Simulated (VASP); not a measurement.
Set up this calculation in VASP 6.6.1, as the native input.

```yaml
Task: single point
Functional: PBE
Dispersion: D3(BJ)
Potentials_or_basis: VASP PAW PBE potentials, release 64 (Si, Mo_sv)
Cutoff: 500 eV
k_mesh: 8 × 8 × 8
Occupations: gaussian, width 0.1 eV
Spin: no spin polarisation
Dipole_correction: no
Further_INCAR_settings: ALGO = Normal; EDIFF = 1e-06; NBANDS = 56
```

The structure of SiMo3 lies in POSCAR:

```
SiMo3
1.0
    4.9064535172      0.0000000000      0.0000000000
    0.0000000000      4.9064535172      0.0000000000
    0.0000000000      0.0000000000      4.9064535172
Si Mo
2 6
Direct
    0.0000000000      0.0000000000      0.0000000000
    0.5000000000      0.5000000000      0.5000000000
    0.2500000000      0.0000000000      0.5000000000
    0.5000000000      0.7500000000      0.0000000000
    0.7500000000      0.0000000000      0.5000000000
    0.5000000000      0.2500000000      0.0000000000
    0.0000000000      0.5000000000      0.7500000000
    0.0000000000      0.5000000000      0.2500000000
```

These files were run (other wordings do the same):

INCAR

```
PREC = Accurate
ENCUT = 500
EDIFF = 1E-6
ISMEAR = 0
SIGMA = 0.1
LREAL = F
LASPH = T
NELM = 120
ALGO = Normal
ISIF = 2
LWAVE = F
LCHARG = F
GGA = PE
IVDW = 12
NBANDS = 56
GGA_COMPAT = F
```

KPOINTS

```
regular mesh
0
Gamma
  8 8 8
```

Potentials or basis: VASP PAW PBE potentials, release 64 (Si, Mo_sv).

Command:

```sh
$ cat potpaw_PBE.64/Si/POTCAR potpaw_PBE.64/Mo_sv/POTCAR > POTCAR
$ mpirun -np 1 vasp_std > vasp.out
```

It gave:

The pressure is -7.0 GPa. The band gap on the k mesh is zero (bands 46 and 47 overlap by 2.43 eV) and the dispersion energy per atom is -0.665 eV.

Caveat: three body term missing; the cell stands under tension.

It took 2.5 min on 1 thread of Intel Xeon 8481C, with other jobs on the host, peak memory 0.31 GiB.
